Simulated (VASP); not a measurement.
# CmC (P4/nmm) in VASP: further runs

CmC is run at these levels: PBE; tasks: single point.

Everything below comes from runs of VASP 6.6.1. Logs are shortened: lines on timing, memory, paths and dates and some standing lists are left out, and cuts for length are marked.

## Step 1: The cell of the first run

Symmetry: P4/nmm, No. 129, tetragonal system. Conventional cell: a = 4.417 Å, b = 4.417 Å, c = 5.566 Å, α = 90.00°, β = 90.00°, γ = 90.00°. Cm (site symmetry 4mm) has 4 C at 2.57 Å within 3.4 Å. C (site symmetry -4m2) has 4 Cm at 2.57 Å and 4 C at 3.12 Å within 3.4 Å.

## Step 2: Single point, PBE, collinear spin

Contents of INCAR:

```
SYSTEM = CmC
PREC     = Accurate       ! precision mode
ENCUT    = 520            ! plane-wave cutoff, eV
EDIFF    = 1E-6           ! SCF threshold, eV
ISMEAR   = 0              ! smearing method
SIGMA    = 0.05           ! smearing width, eV
LREAL    = .FALSE.        ! projectors in reciprocal space
LASPH    = .TRUE.         ! aspherical terms in the spheres
NELM     = 150            ! most SCF steps
ALGO     = Normal         ! electronic algorithm
ISIF     = 2              ! what is computed and relaxed
LWAVE    = .FALSE.        ! write WAVECAR
LCHARG   = .FALSE.        ! write CHGCAR
ISPIN    = 2              ! spin polarisation
MAGMOM   = 6 6 0 0        ! initial moments
LORBIT   = 11             ! projections on sites
LMAXMIX  = 6              ! l up to which the mixer works
GGA      = PE             ! functional
NBANDS   = 34             ! bands
```

Contents of KPOINTS:

```
regular mesh
0
G
  4 4 4
  0 0 0
```

Contents of POSCAR:

```
CmC
1.0
    4.4171545180      0.0000000000      0.0000000000
    0.0000000000      4.4171545180      0.0000000000
    0.0000000000      0.0000000000      5.5659823711
Cm C
2 2
Direct
    0.5000000000      0.0000000000      0.2368000000
    0.0000000000      0.5000000000      0.7632000000
    0.0000000000      0.0000000000      0.0000000000
    0.5000000000      0.5000000000      0.0000000000
```

Potentials or basis: VASP PAW PBE potentials, release 64 (Cm, C).

The run is started by

```console
$ cat potpaw_PBE.64/Cm/POTCAR potpaw_PBE.64/C/POTCAR > POTCAR
$ mpirun -np 1 vasp_std > vasp.out
```

OUTCAR:

```text
SYSTEM = CmC
   PREC = Accurate
   ENCUT = 520
   EDIFF = 1E-6
   ISMEAR = 0
   LREAL = .FALSE.
   LASPH = .TRUE.
   NELM = 150
   ISIF = 2
   ISPIN = 2
   LORBIT = 11
   GGA = PE

 ion  position               nearest neighbor table
   1  0.500  0.000  0.237-   3 2.57   4 2.57   4 2.57   3 2.57
   2  0.000  0.500  0.763-   3 2.57   4 2.57   3 2.57   4 2.57
   3  0.000  0.000  0.000-   1 2.57   2 2.57   2 2.57   1 2.57
   4  0.500  0.500  0.000-   1 2.57   2 2.57   1 2.57   2 2.57

  LATTYP: Found a simple tetragonal cell.
 ALAT       =     4.4171545180
 C/A-ratio  =     1.2600832387

  Lattice vectors:

 A1 = (   4.4171545180,   0.0000000000,   0.0000000000)
 A2 = (   0.0000000000,   4.4171545180,   0.0000000000)
 A3 = (   0.0000000000,   0.0000000000,   5.5659823711)

Analysis of symmetry for initial positions (statically):
=====================================================================
 Subroutine PRICEL returns:
 Original cell was already a primitive cell.

 Routine SETGRP: Setting up the symmetry group for a
 simple tetragonal supercell.

 Subroutine GETGRP returns: Found 16 space group operations
 (whereof  8 operations were pure point group operations)
 out of a pool of 16 trial point group operations.

The static configuration has the point symmetry D_2d.
 The point group associated with its full space group is D_4h.

Analysis of symmetry for dynamics (positions and initial velocities):
=====================================================================
 Subroutine PRICEL returns:
 Original cell was already a primitive cell.

 Routine SETGRP: Setting up the symmetry group for a
 simple tetragonal supercell.

 Subroutine GETGRP returns: Found 16 space group operations
 (whereof  8 operations were pure point group operations)
 out of a pool of 16 trial point group operations.

The dynamic configuration has the point symmetry D_2d.
 The point group associated with its full space group is D_4h.

Analysis of structural, dynamic, and magnetic symmetry:
=====================================================================
 Subroutine PRICEL returns:
 Original cell was already a primitive cell.

 Routine SETGRP: Setting up the symmetry group for a
 simple tetragonal supercell.

 Subroutine GETGRP returns: Found 16 space group operations
 (whereof  8 operations were pure point group operations)
 out of a pool of 16 trial point group operations.

The overall configuration has the point symmetry D_2d.
 The point group associated with its full space group is D_4h.

 Subroutine INISYM returns: Found 16 space group operations
 (whereof  8 operations are pure point group operations),
 and found     1 'primitive' translations

----------------------------------------------------------------------------------------

                                     Primitive cell

  volume of cell :     108.5993

  direct lattice vectors                    reciprocal lattice vectors
     4.417154518  0.000000000  0.000000000     0.226390088  0.000000000  0.000000000
     0.000000000  4.417154518  0.000000000     0.000000000  0.226390088  0.000000000
     0.000000000  0.000000000  5.565982371     0.000000000  0.000000000  0.179662804

  length of vectors
     4.417154518  4.417154518  5.565982371     0.226390088  0.226390088  0.179662804

  position of ions in fractional coordinates (direct lattice)
     0.500000000  0.000000000  0.236800000
     0.000000000  0.500000000  0.763200000
     0.000000000  0.000000000  0.000000000
     0.500000000  0.500000000  0.000000000

  ion indices of the primitive-cell ions
   primitive index   ion index
                 1           1
                 2           2
                 3           3
                 4           4

----------------------------------------------------------------------------------------

 KPOINTS: regular mesh

Automatic generation of k-mesh.
 Grid dimensions read from file:
 generate k-points for:    4    4    4

 Generating k-lattice:

  Cartesian coordinates                     Fractional coordinates (reciprocal lattice)
     0.056597522  0.000000000  0.000000000     0.250000000  0.000000000  0.000000000
     0.000000000  0.056597522  0.000000000     0.000000000  0.250000000  0.000000000
     0.000000000  0.000000000  0.044915701     0.000000000  0.000000000  0.250000000

  Length of vectors
     0.056597522  0.056597522  0.044915701

  Shift w.r.t. Gamma in fractional coordinates (k-lattice)
     0.000000000  0.000000000  0.000000000

 Subroutine IBZKPT returns following result:
 ===========================================

 Found     18 irreducible k-points:

 Following reciprocal coordinates:
            Coordinates               Weight
  0.000000  0.000000  0.000000      1.000000
  0.250000  0.000000  0.000000      4.000000
  0.500000  0.000000  0.000000      2.000000
  0.250000  0.250000  0.000000      4.000000
  0.500000  0.250000  0.000000      4.000000
  0.500000  0.500000  0.000000      1.000000
[... 67 lines left out ...]
  ---------------------------------------------------
  free energy    TOTEN  =       -50.30390529 eV

  energy without entropy =      -50.30181138  energy(sigma->0) =      -50.30285833

 E-fermi :   4.8176     XC(G=0):  -9.2047

 val. band max:        4.8095041997   @ k =   0.0000   0.0000   0.2500
 cond. band min:       4.8595775327   @ k =   0.2500   0.0000   0.2500
 fundamental gap:      0.0500733330
 Fermi energy:         4.8175860302

 spin component 1

 k-point     1 :       0.0000    0.0000    0.0000
  band No.  band energies     occupation
      1     -46.6959      1.00000
      2     -46.6885      1.00000
      3     -16.7372      1.00000
      4     -16.4935      1.00000
      5     -16.4665      1.00000
      6     -16.4665      1.00000
[... 26 lines left out ...]
     33       8.0934      0.00000
     34       8.4069      0.00000

 k-point     2 :       0.2500    0.0000    0.0000
  band No.  band energies     occupation
      1     -46.6944      1.00000
      2     -46.6892      1.00000
      3     -16.7016      1.00000
      4     -16.5393      1.00000
      5     -16.4843      1.00000
      6     -16.4455      1.00000
[... 26 lines left out ...]
     33       7.9083      0.00000
     34       8.0131      0.00000
[... 553 lines left out ...]
     33       7.5445      0.00000
     34       7.5445      0.00000

 k-point    18 :       0.5000    0.5000    0.5000
  band No.  band energies     occupation
      1     -46.6906      1.00000
      2     -46.6906      1.00000
      3     -16.5969      1.00000
      4     -16.5969      1.00000
      5     -16.5504      1.00000
      6     -16.5504      1.00000
[... 26 lines left out ...]
     33       6.1960      0.00000
     34       6.1960      0.00000
 Fermi energy:         4.8175860302

 spin component 2

 k-point     1 :       0.0000    0.0000    0.0000
  band No.  band energies     occupation
      1     -43.0483      1.00000
      2     -43.0379      1.00000
      3     -14.1817      1.00000
      4     -13.8637      1.00000
      5     -13.8637      1.00000
      6     -13.8237      1.00000
[... 26 lines left out ...]
     33       8.9444      0.00000
     34       9.6702      0.00000

 k-point     2 :       0.2500    0.0000    0.0000
  band No.  band energies     occupation
      1     -43.0462      1.00000
      2     -43.0389      1.00000
      3     -14.1365      1.00000
      4     -13.9443      1.00000
      5     -13.8437      1.00000
      6     -13.8343      1.00000
[... 26 lines left out ...]
     33       9.1790      0.00000
     34       9.2089      0.00000
[... 553 lines left out ...]
     33       8.7181      0.00000
     34       8.7181      0.00000

 k-point    18 :       0.5000    0.5000    0.5000
  band No.  band energies     occupation
      1     -43.0409      1.00000
      2     -43.0409      1.00000
      3     -14.0269      1.00000
      4     -14.0269      1.00000
      5     -13.9674      1.00000
      6     -13.9674      1.00000
[... 26 lines left out ...]
     33       7.3376      0.00000
     34       7.3376      0.00000

------------------------ aborting loop because EDIFF is reached ----------------------------------------

  FORCE on cell =-STRESS in cart. coord.  units (eV):
  Direction    XX          YY          ZZ          XY          YZ          ZX
  --------------------------------------------------------------------------------------
  -------------------------------------------------------------------------------------
  Total       -9.3608128     -9.3608128     -9.9335510      0.0000000      0.0000000      0.0000000
  in kB     -138.1010982   -138.1010982   -146.5507677      0.0000000      0.0000000      0.0000000
  external PRESSURE =    -140.9176547 kB  Pullay stress =       0.0000000 kB

 VOLUME and BASIS-vectors are now :
 -----------------------------------------------------------------------------
  energy-cutoff  :      520.00
  volume of cell :      108.60
      direct lattice vectors                 reciprocal lattice vectors
     4.417154518  0.000000000  0.000000000     0.226390088  0.000000000  0.000000000
     0.000000000  4.417154518  0.000000000     0.000000000  0.226390088  0.000000000
     0.000000000  0.000000000  5.565982371     0.000000000  0.000000000  0.179662804

 POSITION                                       TOTAL-FORCE (eV/Angst)
 -----------------------------------------------------------------------------------
      2.20858      0.00000      1.31802         0.000000     -0.000000     -2.891563
      0.00000      2.20858      4.24796         0.000000     -0.000000      2.891563
      0.00000      0.00000      0.00000        -0.000000      0.000000      0.000000
      2.20858      2.20858      0.00000         0.000000     -0.000000      0.000000
 -----------------------------------------------------------------------------------
    total drift:                                0.000000      0.000000     -0.000000

  FREE ENERGIE OF THE ION-ELECTRON SYSTEM (eV)
  ---------------------------------------------------
  free  energy   TOTEN  =       -50.3039052909 eV

  energy  without entropy=      -50.3018113755  energy(sigma->0) =      -50.30285833

 total charge

# of ion       s       p       d       f       tot
--------------------------------------------------
    1        2.178   6.194   0.693   7.022  16.087
    2        2.178   6.194   0.693   7.022  16.087
    3        0.930   1.245   0.000   0.000   2.175
    4        0.930   1.245   0.000   0.000   2.175
--------------------------------------------------
tot          6.216  14.878   1.386  14.044  36.523

 magnetization (x)

# of ion       s       p       d       f       tot
--------------------------------------------------
    1        0.028  -0.116   0.121   6.539   6.572
    2        0.028  -0.116   0.121   6.539   6.572
    3       -0.021  -0.262   0.000   0.000  -0.284
    4       -0.021  -0.262   0.000   0.000  -0.284
--------------------------------------------------
tot          0.013  -0.756   0.243  13.078  12.577
```

Wall time 2.2 min (1 thread of Intel Xeon 6975P-C (Granite Rapids), shared host); peak memory 0.34 GiB.

Results:

```
Free energy                                           : -50.3039 eV
Pressure                                              : -14.1 GPa
Largest force                                         : 2.892 eV/Å
Net moment                                            : 12.97 μB per cell
Site moments                                          : Cm +6.57; C -0.28 μB
Valence electrons inside the program's atomic spheres : Cm 16.09; C 2.17
```

Forces on the atoms (eV/Å):
```
Cm   0.000  0.000 -2.892
Cm   0.000  0.000  2.892
C    0.000  0.000  0.000
C    0.000  0.000  0.000
```

Levels at points of the mesh, in eV from the Fermi level:
Spin up:
```csv
k point,band 24,band 25,band 26,band 27,band 28,band 29,band 30,band 31,band 32,band 33
"(0.00, 0.00, 0.00)",-2.15,-2.14,-1.50,-1.50,-0.94,-0.70,1.46,1.46,2.98,3.28
"(0.50, 0.00, 0.00)",-2.14,-0.97,-0.97,-0.58,-0.58,-0.53,-0.53,0.82,0.82,2.91
"(0.50, 0.50, 0.00)",-2.14,-2.13,-2.13,0.62,0.62,0.94,0.94,1.22,1.22,2.43
"(0.00, 0.00, 0.50)",-2.19,-1.99,-1.50,-1.38,-1.38,0.85,0.92,0.92,2.33,3.58
"(0.50, 0.00, 0.50)",-2.14,-1.28,-1.28,-0.90,-0.90,-0.25,-0.25,1.41,1.41,4.06
"(0.50, 0.50, 0.50)",-2.11,-1.77,-1.77,0.20,0.20,1.05,1.05,1.24,1.24,1.38
```
Spin down:
| k point | band 11 | band 12 | band 13 | band 14 | band 15 | band 16 | band 17 | band 18 | band 19 | band 20 |
| --- | --- | --- | --- | --- | --- | --- | --- | --- | --- | --- |
| (0.00, 0.00, 0.00) | -2.45 | -1.69 | -1.69 | -1.22 | -0.22 | 0.22 | 0.22 | 1.24 | 1.41 | 1.41 |
| (0.50, 0.00, 0.00) | -1.41 | -1.41 | -1.02 | -1.02 | -1.01 | -1.01 | 0.94 | 0.94 | 1.42 | 1.42 |
| (0.50, 0.50, 0.00) | -2.83 | -2.83 | -0.32 | -0.32 | 0.07 | 0.07 | 1.33 | 1.33 | 1.34 | 1.34 |
| (0.00, 0.00, 0.50) | -3.13 | -1.67 | -1.67 | -1.48 | 0.08 | 0.08 | 0.90 | 1.23 | 1.30 | 1.50 |
| (0.50, 0.00, 0.50) | -1.33 | -1.33 | -1.12 | -1.12 | -1.05 | -1.05 | 1.21 | 1.21 | 1.39 | 1.39 |
| (0.50, 0.50, 0.50) | -2.43 | -2.43 | -0.33 | -0.33 | 0.07 | 0.07 | 1.16 | 1.16 | 1.38 | 1.38 |

Caveat: the magnetic or orbital state may not be the lowest; the cell stands under tension; spin-orbit coupling is left out, which moves the levels of the heavy elements; forces of over 1 eV/Å act on the atoms, so gaps and moduli don't describe the material at rest.

## Step 3: Single point, PBE, collinear spin

This run uses another cell than the first one, of 16.25 Å³/atom.

Contents of INCAR:

```
SYSTEM = CmC
PREC = Accurate
ENCUT = 520
EDIFF = 1E-7
ISMEAR = 0
SIGMA = 0.05
LREAL = .False.
LASPH = .True.
NELM = 150
ALGO = Normal
ISIF = 2
LWAVE = .False.
LCHARG = .False.
ISPIN = 2
MAGMOM = 6.51 6.51 0 0
LORBIT = 11
LMAXMIX = 6
GGA = PE
NBANDS = 34
```

Contents of KPOINTS:

```
Automatic mesh
0
Gamma
  8 8 10
  0 0 0
```

Contents of POSCAR:

```
CmC
1.0
    4.2879397011      0.0000000000      0.0000000000
    0.0000000000      4.2879397011      0.0000000000
    0.0000000000      0.0000000000      3.5341416185
Cm C
2 2
Direct
    0.5000000000      0.0000000000      0.2906888286
    0.0000000000      0.5000000000      0.7093111714
    0.0000000000      0.0000000000      0.0000000000
    0.5000000000      0.5000000000      0.0000000000
```

Potentials or basis: VASP PAW PBE potentials, release 64 (Cm, C).

The run is started by

```console
$ cat potpaw_PBE.64/Cm/POTCAR potpaw_PBE.64/C/POTCAR > POTCAR
$ mpirun -np 1 vasp_std > vasp.out
```

Run time: 2.7 min. Hardware: 1 thread of Intel Xeon 6975P-C (Granite Rapids), shared host; peak memory 0.42 GiB.

The run converged. Its results:

| Item | Value |
| --- | --- |
| Free energy | -52.9842 eV |
| Pressure | -1.0 GPa |
| Largest force | 0.121 eV/Å |
| Net moment | 12.14 μB per cell |
| Site moments | Cm +6.31; C -0.30 μB |
| Valence electrons inside the program's atomic spheres | Cm 16.48; C 2.29 |

Forces on the atoms (eV/Å):
```
Cm   0.000  0.000 -0.121
Cm   0.000  0.000  0.121
C    0.000  0.000  0.000
C    0.000  0.000  0.000
```

Stress tensor (GPa, compression positive):
```
-1.03  0.00  0.00
 0.00 -1.03  0.00
 0.00  0.00 -0.89
```

Levels at points of the mesh, in eV from the Fermi level:
Spin up:
| k point | band 24 | band 25 | band 26 | band 27 | band 28 | band 29 | band 30 | band 31 | band 32 | band 33 |
| --- | --- | --- | --- | --- | --- | --- | --- | --- | --- | --- |
| (0.00, 0.00, 0.00) | -1.44 | -1.39 | -0.73 | -0.73 | 0.28 | 0.83 | 2.12 | 2.23 | 2.23 | 3.90 |
| (0.50, 0.00, 0.00) | -1.65 | -0.89 | -0.89 | -0.11 | -0.11 | 0.57 | 0.57 | 2.29 | 2.29 | 3.27 |
| (0.50, 0.50, 0.00) | -1.54 | -1.49 | -1.49 | 0.23 | 0.23 | 1.96 | 1.96 | 2.04 | 2.04 | 2.27 |
| (0.00, 0.00, 0.50) | -1.57 | -1.57 | -1.49 | -1.49 | -1.09 | 0.57 | 0.57 | 3.26 | 4.81 | 6.52 |
| (0.50, 0.00, 0.50) | -1.62 | -1.38 | -1.38 | -0.97 | -0.97 | 0.25 | 0.25 | 4.88 | 4.88 | 5.59 |
| (0.50, 0.50, 0.50) | -1.58 | -0.79 | -0.79 | -0.31 | -0.31 | 0.99 | 0.99 | 2.07 | 2.07 | 4.31 |
Spin down:
```tsv
k point	band 13	band 14	band 15	band 16	band 17	band 18	band 19	band 20
(0.00, 0.00, 0.00)	-1.12	-0.58	-0.20	-0.20	1.18	1.36	1.55	1.64
(0.50, 0.00, 0.00)	-1.09	-1.09	-0.92	-0.92	1.49	1.49	1.60	1.60
(0.50, 0.50, 0.00)	-0.92	-0.92	-0.75	-0.75	1.48	1.48	1.61	1.61
(0.00, 0.00, 0.50)	-2.38	-2.38	-1.11	-1.11	1.40	1.45	1.46	1.70
(0.50, 0.00, 0.50)	-2.19	-2.19	-1.26	-1.26	1.60	1.60	1.63	1.63
(0.50, 0.50, 0.50)	-1.32	-1.32	-0.83	-0.83	1.54	1.54	1.74	1.74
```

Caveat: the magnetic or orbital state may not be the lowest; spin-orbit coupling is left out, which moves the levels of the heavy elements.
